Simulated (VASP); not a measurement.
A run of VASP 6.6.1 is set up as follows.

The input INCAR:

```
SYSTEM = Fe2B
PREC = Accurate
ENCUT = 600
EDIFF = 1E-6
ISMEAR = 0
SIGMA = 0.1
LREAL = .FALSE.
LASPH = .TRUE.
NELM = 200
ALGO = Normal
ISIF = 2
LWAVE = .FALSE.
LCHARG = .TRUE.
ISPIN = 2
MAGMOM = 2.5 2.5 2.5 2.5 0 0
LORBIT = 11
LMAXMIX = 4
LDAU = .TRUE.
LDAUTYPE = 2
LDAUL = 2 -1
LDAUU = 2 0
LDAUJ = 0 0
LDAUPRINT = 1
GGA = PS
LELF = .TRUE.
LVHAR = .TRUE.
NBANDS = 32
GGA_COMPAT = .FALSE.
```

File KPOINTS:

```
regular mesh
0
G
  6 6 6
  0 0 0
```

Contents of POSCAR:

```
Fe2B
1.0
   -2.5495000000      2.5495000000      2.1200000000
    2.5495000000     -2.5495000000      2.1200000000
    2.5495000000      2.5495000000     -2.1200000000
Fe B
4 2
Direct
    0.1670000000      0.6670000000      0.8340000000
    0.3330000000      0.1670000000      0.5000000000
    0.8330000000      0.3330000000      0.1660000000
    0.6670000000      0.8330000000      0.5000000000
    0.7500000000      0.7500000000      0.0000000000
    0.2500000000      0.2500000000      0.0000000000
```

Potentials or basis: VASP PAW PBE potentials, release 64 (Fe, B).

The run is started by

```console
$ cat potpaw_PBE.64/Fe/POTCAR potpaw_PBE.64/B/POTCAR > POTCAR
$ mpirun -np 1 vasp_std > vasp.out
```

Task: Predict the largest force.

Result: 0.031 eV/Å.

Task: Predict the site moments.

Result: Fe +2.45; B -0.17 μB.

Task: Predict the net moment.

Result: 9.30 μB per cell.

Task: Estimate the pressure.

Result: -4.7 GPa.

Stress tensor (GPa, compression positive):
```
-5.11  0.00  0.00
 0.00 -5.11  0.00
 0.00  0.00 -3.93
```

Caveat: the cell stands under tension; the PAW data sets were made with another functional, which shifts forces and pressure a little; the U is typed as a test and isn't derived for this compound. The state reached can hang on the start; a lower one may exist.

Timing: the PBEsol+U single point behind this (6 atoms in its input) took 2.4 min on one MPI rank of Intel Xeon Platinum 8259CL (Skylake/Cascade Lake). The host was shared, so the time is rough.
